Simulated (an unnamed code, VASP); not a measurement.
# As in VASP and in the unnamed code

The input INCAR:

```
PREC = Accurate ; ENCUT = 400
EDIFF = 1E-8 ; ISMEAR = -1
SIGMA = 0.03 ; LREAL = False
LASPH = True ; NELM = 120
ALGO = Normal ; ISIF = 2
LWAVE = False ; LCHARG = False
GGA = PE ; LEFG = True
NBANDS = 22 ; GGA_COMPAT = False
```

The input KPOINTS:

```
regular mesh
0
Gamma
  11 11 11
```

POSCAR

```
As
1.0
    1.9254598960      1.1389290499      3.5154202331
   -1.8340390190      1.1013340607      3.4778252440
    0.0131522229     -2.1356900106      3.4640645229
As
2
Direct
    0.2275400000      0.2275400000      0.2275400000
    0.7724600000      0.7724600000      0.7724600000
```

Input for the unnamed code:

```yaml
crystal:
  lattice:
    - [1.925459896, 1.1389290499, 3.5154202331]
    - [-1.834039019, 1.1013340607, 3.477825244]
    - [0.0131522229, -2.1356900106, 3.4640645229]
  atoms:
    - { symbol: As, position: [0.22754, 0.22754, 0.22754] }
    - { symbol: As, position: [0.77246, 0.77246, 0.77246] }
kpoints:
  mp_grid: { grid: [11, 11, 11] }
scf:
  occupations: { method: fermi_dirac, width: 0.03 }
hamiltonian:
  xc: pbe
  pseudopotentials: { kind: paw }
output:
  forces: true
  stress: true
  eigenvalues: true
  efg: { contact_densities: true }
```

Change from the starting cell: equal xy, yz and zx shear strains of +2 %, PAW files.

Alike in both runs: task electric field gradients; functional PBE; k mesh 11 × 11 × 11; occupations fermi-dirac, width 0.03 eV; no spin polarisation.

```csv
,VASP,unnamed code
version,VASP 6.6.1,unnamed code
potentials or method,"VASP PAW PBE potentials, release 64 (As_d)","PAW with the unnamed code's default frozen-core files, scalar-relativistic"
plane-wave cutoff (eV),400,420
valence electrons in the cell,30,30
```

The unnamed code gave:

```
rms of the force components (eV/Å)                   : 0.161
size of Vzz on the site where it differs most (V/Å²) : 51.9
```

**Question.** Estimate VASP's values.

**Answer.** rms of the force components (eV/Å): 0.167; size of Vzz on the site where it differs most (V/Å²): 49.6.

Atom by atom the forces differ by 0.007 eV/Å (rms over components).
